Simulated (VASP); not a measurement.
# Na (Fmmm) in VASP: single point with r2SCAN

Aim: the single point of Na with r2SCAN.

All numbers are computed with VASP 6.6.1; they aren't measurements. Logs are shortened: lines on timing, memory, paths and dates and some standing lists are left out, and cuts for length are marked.

**1. The cell of the first run**

The structure is orthorhombic, space group Fmmm (No. 69). The conventional cell has a = 5.261 Å, b = 5.275 Å, c = 5.421 Å, α = 90.00°, β = 90.00°, γ = 90.00°. Na (site symmetry mmm) has 12 Na at 3.72 to 3.78 Å within 4.9 Å.

**2. Single point, r2SCAN (strain -0.0300 x Voigt [0, 0, 0, 0, 0, 1])**

Input file POSCAR:

```
Na
1.0
   -1.9166154462      1.9166154462      2.6372766800
    1.9166154462     -1.9166154462      2.6372766800
    1.8599667138      1.8599667138     -2.6372766800
Na
1
Direct
    0.0000000000      0.0000000000      0.0000000000
```

Input file INCAR.step1:

```
ALGO = Normal
EDIFF = 1E-4
ENCUT = 520
GGA = PE
ISMEAR = 0
LASPH = True
LCHARG = False
LREAL = False
LWAVE = True
NBANDS = 10
NELM = 100
PREC = Accurate
SIGMA = 0.15
```

Input file INCAR.step2:

```
ALGO = Normal
EDIFF = 1E-7
ENCUT = 520
ISIF = 2
ISMEAR = 0
ISTART = 1
LASPH = True
LCHARG = True
LELF = True
LMIXTAU = True
LREAL = False
LVHAR = True
LWAVE = False
METAGGA = R2SCAN
NBANDS = 10
NELM = 100
PREC = Accurate
SIGMA = 0.15
```

Input file KPOINTS:

```
k-points
0
Gamma
  18 18 18
```

Potentials or basis: VASP PAW PBE potentials, release 64 (Na_pv).

Started as:

```
$ cat potpaw_PBE.64/Na_pv/POTCAR > POTCAR
$ cp INCAR.step1 INCAR
$ mpirun -np 1 vasp_std > vasp.out
$ cp INCAR.step2 INCAR
$ mpirun -np 1 vasp_std > vasp.out
```

OUTCAR:

```text
EDIFF = 1E-7
   ENCUT = 520
   ISIF = 2
   ISMEAR = 0
   ISTART = 1
   LASPH = True
   LREAL = False
   METAGGA = R2SCAN
   NELM = 100
   PREC = Accurate

 ion  position               nearest neighbor table
   1  0.000  0.000  0.000-

  LATTYP: Found a face centered orthorhombic cell.
 ALAT       =     5.2607803044
 B/A-ratio  =     1.0026180632
 C/A-ratio  =     1.0304568528

  Lattice vectors:

 A1 = (  -1.9166154462,   1.9166154462,  -2.6372766800)
 A2 = (  -0.0566487324,   3.7765821600,   0.0000000000)
 A3 = (   1.8599667138,   1.8599667138,  -2.6372766800)

Analysis of symmetry for initial positions (statically):
=====================================================================
 Subroutine PRICEL returns:
 Original cell was already a primitive cell.

 Routine SETGRP: Setting up the symmetry group for a
 face centered orthorhombic supercell.

 Subroutine GETGRP returns: Found  8 space group operations
 (whereof  8 operations were pure point group operations)
 out of a pool of  8 trial point group operations.

The static configuration has the point symmetry D_2h.

Analysis of symmetry for dynamics (positions and initial velocities):
=====================================================================
 Subroutine PRICEL returns:
 Original cell was already a primitive cell.

 Routine SETGRP: Setting up the symmetry group for a
 face centered orthorhombic supercell.

 Subroutine GETGRP returns: Found  8 space group operations
 (whereof  8 operations were pure point group operations)
 out of a pool of  8 trial point group operations.

The dynamic configuration has the point symmetry D_2h.

 Subroutine INISYM returns: Found  8 space group operations
 (whereof  8 operations are pure point group operations),
 and found     1 'primitive' translations

----------------------------------------------------------------------------------------

                                     Primitive cell

  volume of cell :      37.6059

  direct lattice vectors                    reciprocal lattice vectors
    -1.916615446  1.916615446  2.637276680     0.003972739  0.264849276  0.189589512
     1.916615446 -1.916615446  2.637276680     0.264849276  0.003972739  0.189589512
     1.859966714  1.859966714 -2.637276680     0.268822015  0.268822015  0.000000000

  length of vectors
     3.781806159  3.781806159  3.724806121     0.325737785  0.325737785  0.380171740

  position of ions in fractional coordinates (direct lattice)
     0.000000000  0.000000000  0.000000000

  ion indices of the primitive-cell ions
   primitive index   ion index
                 1           1

----------------------------------------------------------------------------------------

 KPOINTS: k-points

Automatic generation of k-mesh.
 Grid dimensions read from file:
 generate k-points for:   18   18   18

 Generating k-lattice:

  Cartesian coordinates                     Fractional coordinates (reciprocal lattice)
     0.000220708  0.014713849  0.010532751     0.055555556 -0.000000000  0.000000000
     0.014713849  0.000220708  0.010532751    -0.000000000  0.055555556  0.000000000
     0.014934556  0.014934556  0.000000000     0.000000000  0.000000000  0.055555556

  Length of vectors
     0.018096544  0.018096544  0.021120652

  Shift w.r.t. Gamma in fractional coordinates (k-lattice)
     0.000000000  0.000000000  0.000000000

 Subroutine IBZKPT returns following result:
 ===========================================

 Found    865 irreducible k-points:

 Following reciprocal coordinates:
            Coordinates               Weight
  0.000000  0.000000  0.000000      1.000000
  0.055556 -0.000000  0.000000      8.000000
  0.111111 -0.000000  0.000000      8.000000
  0.166667  0.000000  0.000000      8.000000
  0.222222  0.000000  0.000000      8.000000
  0.277778  0.000000  0.000000      8.000000
[... 16 lines left out ...]
 -0.277778  0.055556  0.000000      8.000000
 -0.222222  0.055556 -0.000000      8.000000
 [... further k-points ...]
   k-points           NKPTS =    865   k-points in BZ     NKDIM =    865   number of bands    NBANDS=     10
   number of dos      NEDOS =    301   number of ions     NIONS =      1
   total plane-waves  NPLWV =  21952
   dimension x,y,z NGX =    28 NGY =   28 NGZ =   28
   dimension x,y,z NGXF=    56 NGYF=   56 NGZF=   56
   ions per type =               1
   NGX,Y,Z   is equivalent  to a cutoff of  12.31, 12.31, 12.50 a.u.
   NGXF,Y,Z  is equivalent  to a cutoff of  24.62, 24.62, 24.99 a.u.
 SYSTEM =  unknown system
   PREC   = accura    normal or accurate (medium, high low for compatibility)
   ISTART =      1    job   : 0-new  1-cont  2-samecut
   ICHARG =      0    charge: 1-file 2-atom 10-const
   ISPIN  =      1    spin polarized calculation?
   LNONCOLLINEAR =      F non collinear calculations
   LSORBIT =      F    spin-orbit coupling
   LASPH  =      T    aspherical Exc in radial PAW
   ENCUT  =  520.0 eV  38.22 Ry    6.18 a.u.   7.03  7.03  6.93*2*pi/ulx,y,z
   NELM   =    100;   NELMIN=  2; NELMDL=  0     # of ELM steps
   EDIFF  = 0.1E-06   stopping-criterion for ELM
   LREAL  =      F    real-space projection
   EDIFFG = 0.1E-05   stopping-criterion for IOM
   NSW    =      0    number of steps for IOM
   IBRION =     -1    ionic relax: 0-MD 1-quasi-New 2-CG
   NFREE  =      0    steps in history (QN), initial steepest desc. (CG)
   ISIF   =      2    stress and relaxation
   ISYM   =      2    0-nonsym 1-usesym 2-fastsym
   POTIM  = 0.5000    time-step for ionic-motion
   TEBEG  =    0.0;   TEEND  =   0.0 temperature during run
   PSTRESS=    0.0 pullay stress
   NELECT =       7.0000    total number of electrons
   NUPDOWN=      -1.0000    fix difference up-down
   EMIN   =  10.00;   EMAX   =-10.00  energy-range for DOS
   EFERMI =   0.00;   METHOD = LEGACY
   ISMEAR =     0;   SIGMA  =   0.15  broadening in eV -4-tet -1-fermi 0-gaus
   EFERMI_NEDOS =   21; number of points for ismear=-14 and -15
   IALGO  =     38    algorithm
   IMIX   =      4    mixing-type and parameters
     AMIX     =   0.40;   BMIX     =  1.00
     AMIX_MAG =   1.60;   BMIX_MAG =  1.00
  volume/ion in A,a.u.               =      37.61       253.78
  Fermi-wavevector in a.u.,A,eV,Ry     =   0.934736  1.766395 11.887833  0.873731
  Thomas-Fermi vector in A             =   2.061571
   LORBIT       =      0    0 simple, 1 ext, 2 COOP (PROOUT), +10 PAW based schemes
   METAGGA = R2SCAN    functional components
   LHFCALC =     F    Hartree Fock is set to
   AEXX    =    0.0000 exact exchange contribution
   IVDW    =     0    specifies the selected vdW correction
   LEPSILON=     F    determine dielectric tensor
   LRPA    =     F    only Hartree local field effects (RPA)
 non-spin polarized calculation
 Gauss-broadening in eV      SIGMA  =   0.15
  energy-cutoff  :      520.00
  volume of cell :       37.61
 maximum number of plane-waves:      1028
   NGX = 13   NGY = 13   NGZ = 13

 number of electron       6.9999991 magnetization

 Free energy of the ion-electron system (eV)
  ---------------------------------------------------
  ext. energy  EPLUGINS =         0.00000000
  ---------------------------------------------------
  free energy    TOTEN  =        -3.55631460 eV

  energy without entropy =       -3.55112212  energy(sigma->0) =       -3.55371836

 E-fermi :   0.3264     XC(G=0):  -6.8775

 val. band max:        0.3200837461   @ k =  -0.1111   0.1667   0.3333
 cond. band min:       0.3267594710   @ k =  -0.2222  -0.4444   0.1667
 fundamental gap:      0.0066757249
 Fermi energy:         0.3264254378

 k-point     1 :       0.0000    0.0000    0.0000
  band No.  band energies     occupation
      1     -25.7131      2.00000
      2     -25.7129      2.00000
      3     -25.7128      2.00000
      4      -3.1515      2.00000
      5      11.9124      0.00000
      6      12.0285      0.00000
      7      12.0395      0.00000
      8      13.2702      0.00000
      9      14.0283      0.00000
     10      14.0401      0.00000

 k-point     2 :       0.0556   -0.0000    0.0000
  band No.  band energies     occupation
      1     -25.7139      2.00000
      2     -25.7132      2.00000
      3     -25.7130      2.00000
      4      -3.0971      2.00000
      5      11.0590      0.00000
      6      11.8512      0.00000
      7      11.9501      0.00000
      8      13.5130      0.00000
      9      14.2005      0.00000
     10      14.2036      0.00000

 k-point     3 :       0.1111   -0.0000    0.0000
  band No.  band energies     occupation
      1     -25.7168      2.00000
      2     -25.7135      2.00000
      3     -25.7134      2.00000
      4      -2.9341      2.00000
      5       9.6518      0.00000
      6      11.6202      0.00000
      7      11.7613      0.00000
      8      13.2708      0.00000
      9      14.5768      0.00000
     10      14.5957      0.00000

 k-point     4 :       0.1667    0.0000    0.0000
  band No.  band energies     occupation
      1     -25.7214      2.00000
      2     -25.7142      2.00000
      3     -25.7140      2.00000
      4      -2.6637      2.00000
      5       8.2310      0.00000
      6      11.3690      0.00000
      7      11.5581      0.00000
      8      12.9450      0.00000
      9      14.4524      0.00000
     10      14.9114      0.00000
[... 222 lines left out ...]
 k-point    22 :      -0.3333    0.0556   -0.0000
  band No.  band energies     occupation
      1     -25.7362      2.00000
      2     -25.7168      2.00000
      3     -25.7164      2.00000
      4      -1.4006      2.00000
      5       4.7997      0.00000
      6      10.6154      0.00000
      7      10.6402      0.00000
      8      12.1464      0.00000
      9      13.1178      0.00000
     10      14.3141      0.00000

 k-point    23 :      -0.2778    0.0556    0.0000
  band No.  band energies     occupation
      1     -25.7306      2.00000
      2     -25.7159      2.00000
      3     -25.7157      2.00000
      4      -1.9449      2.00000
      5       6.0497      0.00000
      6      10.6911      0.00000
      7      10.8909      0.00000
      8      12.4623      0.00000
      9      13.2880      0.00000
     10      14.8889      0.00000

 k-point    24 :      -0.2222    0.0556   -0.0000
  band No.  band energies     occupation
      1     -25.7249      2.00000
      2     -25.7151      2.00000
      3     -25.7148      2.00000
      4      -2.3875      2.00000
      5       7.3730      0.00000
      6      10.8306      0.00000
      7      11.1549      0.00000
      8      12.8648      0.00000
      9      13.5426      0.00000
     10      15.2341      0.00000

 [... further k-points ...]

------------------------ aborting loop because EDIFF is reached ----------------------------------------

  FORCE on cell =-STRESS in cart. coord.  units (eV):
  Direction    XX          YY          ZZ          XY          YZ          ZX
  --------------------------------------------------------------------------------------
  -------------------------------------------------------------------------------------
  Total       -0.0157477     -0.0157477     -0.0026638      0.0063931      0.0000000      0.0000000
  in kB       -0.6709198     -0.6709198     -0.1134893      0.2723743      0.0000000      0.0000000
  external PRESSURE =      -0.4851096 kB  Pullay stress =       0.0000000 kB

 VOLUME and BASIS-vectors are now :
 -----------------------------------------------------------------------------
  energy-cutoff  :      520.00
  volume of cell :       37.61
      direct lattice vectors                 reciprocal lattice vectors
    -1.916615446  1.916615446  2.637276680     0.003972739  0.264849276  0.189589512
     1.916615446 -1.916615446  2.637276680     0.264849276  0.003972739  0.189589512
     1.859966714  1.859966714 -2.637276680     0.268822015  0.268822015  0.000000000

 POSITION                                       TOTAL-FORCE (eV/Angst)
 -----------------------------------------------------------------------------------
      0.00000      0.00000      0.00000         0.000000      0.000000      0.000000
 -----------------------------------------------------------------------------------
    total drift:                               -0.000000      0.000000      0.000000

  FREE ENERGIE OF THE ION-ELECTRON SYSTEM (eV)
  ---------------------------------------------------
  free  energy   TOTEN  =        -3.5563146006 eV

  energy  without entropy=       -3.5511221154  energy(sigma->0) =       -3.55371836
```

Wall time 9.7 min (1 thread of AMD EPYC 9R45 (Zen 5), shared host); peak memory 0.34 GiB.

What came out:

```
Free energy            : -3.5563 eV
Pressure               : 0.0 GPa
Band gap on the k mesh : zero (an odd number of electrons rules out a gap without spin polarisation)
```

Caveat: the cell differs from its parent crystal (strain -0.0300 x Voigt [0, 0, 0, 0, 0, 1]); the PAW data sets were made with another functional, which shifts forces and pressure a little.
